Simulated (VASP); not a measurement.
# CuO (P-1) in VASP: relaxation of cell and atoms with LDA

Aim: the relaxation of cell and atoms of CuO with LDA.

Program: VASP 6.6.1. These are calculated values, not measurements. Logs are shortened: lines on timing, memory, paths and dates and some standing lists are left out, and cuts for length are marked.

## 1. The cell of the first run

The typed cell holds 4 atoms: a = 2.880 Å, b = 2.880 Å, c = 5.176 Å, α = 89.81°, β = 89.81°, γ = 89.22°.

## 2. Relaxation of cell and atoms, LDA

Input file INCAR:

```
  ALGO = Fast
  EDIFF = 1E-6
  EDIFFG = -0.01
  ENCUT = 600
  GGA = CA
  IBRION = 2
  ISIF = 3
  ISMEAR = 0
  KPAR = 4
  LASPH = T
  LCHARG = F
  LREAL = F
  LWAVE = F
  NELM = 60
  NSW = 80
  PREC = Accurate
  SIGMA = 0.1
```

Input file KPOINTS:

```
k-points
0
Gamma
  14 14 8
```

Input file POSCAR:

```
CuO
1.0
    2.8795009639      0.0000000000      0.0000000000
    0.0390727580      2.8792794796      0.0000000000
    0.0174953863      0.0172449008      5.1763391994
Cu O
2 2
Direct
    0.5000000000      0.0000000000      0.5000000000
    0.0000000000      0.5000000000      0.0000000000
    0.0015760300      0.9983282200      0.2501129000
    0.9984239700      0.0016717800      0.7498871000
```

Potentials or basis: VASP PAW LDA potentials, release 64 (Cu, O).

The run is started by

```
$ cat potpaw_LDA.64/Cu/POTCAR potpaw_LDA.64/O/POTCAR > POTCAR
$ mpirun -np 4 vasp_std > vasp.out
```

OUTCAR:

```text
EDIFF = 1E-6
   EDIFFG = -0.01
   ENCUT = 600
   GGA = CA
   IBRION = 2
   ISIF = 3
   ISMEAR = 0
   LASPH = T
   LREAL = F
   NELM = 60
   NSW = 80
   PREC = Accurate

 ion  position               nearest neighbor table
   1  0.500  0.000  0.500-   3 1.94   4 1.94   3 1.94   4 1.94
   2  0.000  0.500  0.000-   3 1.94   4 1.94   4 1.94   3 1.94
   3  0.002  0.998  0.250-   1 1.94   1 1.94   2 1.94   2 1.94
   4  0.998  0.002  0.750-   1 1.94   1 1.94   2 1.94   2 1.94

  LATTYP: Found a base centered monoclinic cell.
 ALAT       =    11.1169163425
 B/A-ratio  =     0.3638182808
 C/A-ratio  =     0.4656324948
 COS(beta)  =    -0.9295148209

  Lattice vectors:

 A1 = (   2.8620055776,  -0.0172449008,  -5.1763391994)
 A2 = (   0.0215773717,   2.8620345788,  -5.1763391994)
 A3 = (   0.0174953863,   0.0172449008,   5.1763391994)

Analysis of symmetry for initial positions (statically):
=====================================================================
 Subroutine PRICEL returns:
 Original cell was already a primitive cell.

 Routine SETGRP: Setting up the symmetry group for a
 base centered monoclinic supercell.

 Subroutine GETGRP returns: Found  2 space group operations
 (whereof  2 operations were pure point group operations)
 out of a pool of  4 trial point group operations.

The static configuration has the point symmetry S_2 .

Analysis of symmetry for dynamics (positions and initial velocities):
=====================================================================
 Subroutine PRICEL returns:
 Original cell was already a primitive cell.

 Routine SETGRP: Setting up the symmetry group for a
 base centered monoclinic supercell.

 Subroutine GETGRP returns: Found  2 space group operations
 (whereof  2 operations were pure point group operations)
 out of a pool of  4 trial point group operations.

The dynamic configuration has the point symmetry S_2 .

 Subroutine INISYM returns: Found  2 space group operations
 (whereof  2 operations are pure point group operations),
 and found     1 'primitive' translations

----------------------------------------------------------------------------------------

                                     Primitive cell

  volume of cell :      42.9164

  direct lattice vectors                    reciprocal lattice vectors
     2.879500964  0.000000000  0.000000000     0.347282398 -0.004712735 -0.001158071
     0.039072758  2.879279480  0.000000000     0.000000000  0.347309112 -0.001157055
     0.017495386  0.017244901  5.176339199     0.000000000  0.000000000  0.193186722

  length of vectors
     2.879500964  2.879544582  5.176397491     0.347316304  0.347311040  0.193186722

  position of ions in fractional coordinates (direct lattice)
     0.500000000  0.000000000  0.500000000
     1.000000000  0.500000000  0.000000000
     0.001576030  0.998328220  0.250112900
     0.998423970  0.001671780  0.749887100

  ion indices of the primitive-cell ions
   primitive index   ion index
                 1           1
                 2           2
                 3           3
                 4           4

----------------------------------------------------------------------------------------

 KPOINTS: k-points

Automatic generation of k-mesh.
 Grid dimensions read from file:
 generate k-points for:   14   14    8

 Generating k-lattice:

  Cartesian coordinates                     Fractional coordinates (reciprocal lattice)
     0.024805886 -0.000336624 -0.000082719     0.071428571 -0.000000000 -0.000000000
     0.000000000  0.024807794 -0.000082647     0.000000000  0.071428571  0.000000000
     0.000000000  0.000000000  0.024148340     0.000000000  0.000000000  0.125000000

  Length of vectors
     0.024808307  0.024807931  0.024148340

  Shift w.r.t. Gamma in fractional coordinates (k-lattice)
     0.000000000  0.000000000  0.000000000

 Subroutine IBZKPT returns following result:
 ===========================================

 Found    788 irreducible k-points:

 Following reciprocal coordinates:
            Coordinates               Weight
  0.000000  0.000000  0.000000      1.000000
  0.071429  0.000000  0.000000      2.000000
  0.000000 -0.071429  0.000000      2.000000
  0.142857 -0.000000  0.000000      2.000000
  0.000000 -0.142857  0.000000      2.000000
  0.214286  0.000000  0.000000      2.000000
[... 16 lines left out ...]
  0.357143  0.071429  0.000000      2.000000
 -0.071429 -0.357143  0.000000      2.000000
 [... further k-points ...]
   k-points           NKPTS =    788   k-points in BZ     NKDIM =    788   number of bands    NBANDS=     21
   number of dos      NEDOS =    301   number of ions     NIONS =      4
   total plane-waves  NPLWV =  24192
   dimension x,y,z NGX =    24 NGY =   24 NGZ =   42
   dimension x,y,z NGXF=    48 NGYF=   48 NGZF=   84
   ions per type =               2   2
   NGX,Y,Z   is equivalent  to a cutoff of  13.86, 13.86, 13.49 a.u.
   NGXF,Y,Z  is equivalent  to a cutoff of  27.71, 27.71, 26.98 a.u.
 SYSTEM =  unknown system
   PREC   = accura    normal or accurate (medium, high low for compatibility)
   ISTART =      0    job   : 0-new  1-cont  2-samecut
   ICHARG =      2    charge: 1-file 2-atom 10-const
   ISPIN  =      1    spin polarized calculation?
   LNONCOLLINEAR =      F non collinear calculations
   LSORBIT =      F    spin-orbit coupling
   LASPH  =      T    aspherical Exc in radial PAW
   ENCUT  =  600.0 eV  44.10 Ry    6.64 a.u.   5.75  5.75 10.34*2*pi/ulx,y,z
   NELM   =     60;   NELMIN=  2; NELMDL= -5     # of ELM steps
   EDIFF  = 0.1E-05   stopping-criterion for ELM
   LREAL  =      F    real-space projection
   EDIFFG = -.1E-01   stopping-criterion for IOM
   NSW    =     80    number of steps for IOM
   IBRION =      2    ionic relax: 0-MD 1-quasi-New 2-CG
   NFREE  =      1    steps in history (QN), initial steepest desc. (CG)
   ISIF   =      3    stress and relaxation
   ISYM   =      2    0-nonsym 1-usesym 2-fastsym
   POTIM  = 0.5000    time-step for ionic-motion
   TEBEG  =    0.0;   TEEND  =   0.0 temperature during run
   PSTRESS=    0.0 pullay stress
   NELECT =      34.0000    total number of electrons
   NUPDOWN=      -1.0000    fix difference up-down
   EMIN   =  10.00;   EMAX   =-10.00  energy-range for DOS
   EFERMI =   0.00;   METHOD = LEGACY
   ISMEAR =     0;   SIGMA  =   0.10  broadening in eV -4-tet -1-fermi 0-gaus
   EFERMI_NEDOS =   21; number of points for ismear=-14 and -15
   IALGO  =     68    algorithm
   IMIX   =      4    mixing-type and parameters
     AMIX     =   0.40;   BMIX     =  1.00
     AMIX_MAG =   1.60;   BMIX_MAG =  1.00
  volume/ion in A,a.u.               =      10.73        72.40
  Fermi-wavevector in a.u.,A,eV,Ry     =   1.514816  2.862587 31.220846  2.294667
  Thomas-Fermi vector in A             =   2.624423
   LORBIT       =      0    0 simple, 1 ext, 2 COOP (PROOUT), +10 PAW based schemes
   GGA     = CA    functional components
   LHFCALC =     F    Hartree Fock is set to
   AEXX    =    0.0000 exact exchange contribution
   IVDW    =     0    specifies the selected vdW correction
   LEPSILON=     F    determine dielectric tensor
   LRPA    =     F    only Hartree local field effects (RPA)
 conjugate gradient relaxation of ions
 non-spin polarized calculation
 RMM-DIIS sequential band-by-band and
 Gauss-broadening in eV      SIGMA  =   0.10
  energy-cutoff  :      600.00
  volume of cell :       42.92
 maximum number of plane-waves:      1449
   NGX = 11   NGY = 11   NGZ = 21

--------------------------------------- Ionic step        1  -------------------------------------------

 number of electron      33.9999984 magnetization

 Free energy of the ion-electron system (eV)
  ---------------------------------------------------
  ext. energy  EPLUGINS =         0.00000000
  ---------------------------------------------------
  free energy    TOTEN  =       -23.28849143 eV

  energy without entropy =      -23.27558464  energy(sigma->0) =      -23.28203803

------------------------ aborting loop because EDIFF is reached ----------------------------------------

  FORCE on cell =-STRESS in cart. coord.  units (eV):
  Direction    XX          YY          ZZ          XY          YZ          ZX
  --------------------------------------------------------------------------------------
  -------------------------------------------------------------------------------------
  Total       -1.6042635     -1.6158501     -3.0389829     -0.0362028     -0.0059528     -0.0089970
  in kB      -59.8911316    -60.3236853   -113.4527604     -1.3515417     -0.2222324     -0.3358821
  external PRESSURE =     -77.8891924 kB  Pullay stress =       0.0000000 kB
[... 251 lines left out ...]
  energy  without entropy=      -23.3261251564  energy(sigma->0) =      -23.33249748

--------------------------------------- Ionic step        8  -------------------------------------------

 number of electron      33.9999988 magnetization

 Free energy of the ion-electron system (eV)
  ---------------------------------------------------
  ext. energy  EPLUGINS =         0.00000000
  ---------------------------------------------------
  free energy    TOTEN  =       -23.33890240 eV

  energy without entropy =      -23.32615777  energy(sigma->0) =      -23.33253009

 E-fermi :   5.5240     XC(G=0): -12.2553

 val. band max:        5.5211579239   @ k =  -0.2857  -0.4286   0.3750
 cond. band min:       5.5252178105   @ k =   0.4286   0.3571  -0.3750
 fundamental gap:      0.0040598865
 Fermi energy:         5.5240234391

 k-point     1 :       0.0000    0.0000    0.0000
  band No.  band energies     occupation
      1     -14.6425      2.00000
      2     -13.0965      2.00000
      3      -3.3807      2.00000
      4      -0.4659      2.00000
      5      -0.4396      2.00000
      6       1.3318      2.00000
[... 550 lines left out ...]
      5      -0.6868      2.00000
      6      -0.2281      2.00000
[... 13 lines left out ...]
     20      10.5689      0.00000
     21      14.1999      0.00000

 [... further k-points ...]

------------------------ aborting loop because EDIFF is reached ----------------------------------------

  FORCE on cell =-STRESS in cart. coord.  units (eV):
  Direction    XX          YY          ZZ          XY          YZ          ZX
  --------------------------------------------------------------------------------------
  -------------------------------------------------------------------------------------
  Total        0.0015729      0.0070488      0.0078391     -0.0193394     -0.0059408     -0.0045528
  in kB        0.0611721      0.2741407      0.3048774     -0.7521418     -0.2310464     -0.1770673
  external PRESSURE =       0.2133967 kB  Pullay stress =       0.0000000 kB
[... 19 lines left out ...]
  FREE ENERGIE OF THE ION-ELECTRON SYSTEM (eV)
  ---------------------------------------------------
  free  energy   TOTEN  =       -23.3389024014 eV

  energy  without entropy=      -23.3261577723  energy(sigma->0) =      -23.33253009

 reached required accuracy - stopping structural energy minimisation
```

It took 36 min on 4 MPI ranks of Oxide Virtual Turin-like, shared host; peak memory 0.76 GiB.

Results:

| Item | Value |
| --- | --- |
| Free energy | -23.3389 eV |
| Relaxed volume | 10.30 Å³/atom |
| Relaxed cell | a = 2.855 Å, b = 2.855 Å, c = 5.056 Å, α = 89.81°, β = 89.82°, γ = 89.32° |
| Space group after relaxing (to 0.1 Å) | P4_2/mmc (No. 131) |
| Energy gained by relaxing | 12.6 meV/atom |
| Ionic steps | 8 |
| Pressure after relaxing | 0.0 GPa |
| Largest force after relaxing | 0.007 eV/Å |
| Band gap on the k mesh | zero (bands 17 and 18 overlap by 1.20 eV) |

Forces on the atoms (eV/Å):
```
Cu   0.000  0.000  0.000
Cu   0.000  0.000  0.000
O   -0.001  0.001  0.007
O    0.001 -0.001 -0.007
```

Step by step:
```tsv
step	energy change (eV)	largest force (eV/Å)	pressure (GPa)	volume (Å³)
1	0.0000	0.0140	-7.79	42.92
2	-0.0156	0.0028	7.75	39.75
3	-0.0500	0.0085	-0.04	41.14
4	-0.0500	0.0085	0.42	41.10
5	-0.0502	0.0047	-0.37	41.25
6	-0.0502	0.0060	-0.19	41.20
7	-0.0504	0.0035	0.07	41.20
8	-0.0504	0.0070	0.02	41.20
```

Final structure:
```
Cu O
1.0
     2.85468   -0.00250   -0.00033
     0.03624    2.85432   -0.00010
     0.01674    0.01691    5.05579
Cu O
2 2
Direct
  0.50000 0.00000 0.50000
  0.00000 0.50000 0.00000
  0.00136 0.99860 0.24996
  0.99864 0.00140 0.75004
```

Levels at points of the mesh, in eV from the Fermi level:
| k point | band 15 | band 16 | band 17 | band 18 | band 19 | band 20 |
| --- | --- | --- | --- | --- | --- | --- |
| (0.00, 0.00, 0.00) | -2.52 | -2.12 | 0.69 | 0.72 | 1.63 | 6.13 |
| (0.50, 0.00, 0.00) | -1.73 | -1.64 | 0.23 | 0.46 | 3.39 | 6.07 |
| (0.00, 0.50, 0.00) | -1.73 | -1.64 | 0.23 | 0.46 | 3.39 | 6.07 |
| (0.50, 0.50, 0.00) | -1.70 | -1.30 | -1.29 | 1.21 | 1.77 | 7.10 |
| (0.00, 0.00, 0.50) | -1.69 | -1.69 | 0.05 | 0.05 | 3.67 | 3.67 |
| (0.50, 0.00, 0.50) | -2.21 | -1.99 | -0.12 | 0.71 | 4.14 | 6.06 |
| (0.00, 0.50, 0.50) | -2.21 | -1.99 | -0.12 | 0.71 | 4.14 | 6.06 |
| (0.50, 0.50, 0.50) | -1.54 | -1.54 | -0.52 | -0.52 | 3.76 | 3.76 |

Caveat: semilocal functionals often make such compounds metallic where correlation or magnetic order opens a gap, which also shifts bond lengths. With open d or f shells a metallic result of LDA can be an artefact of self-interaction; +U or a hybrid may open a gap.
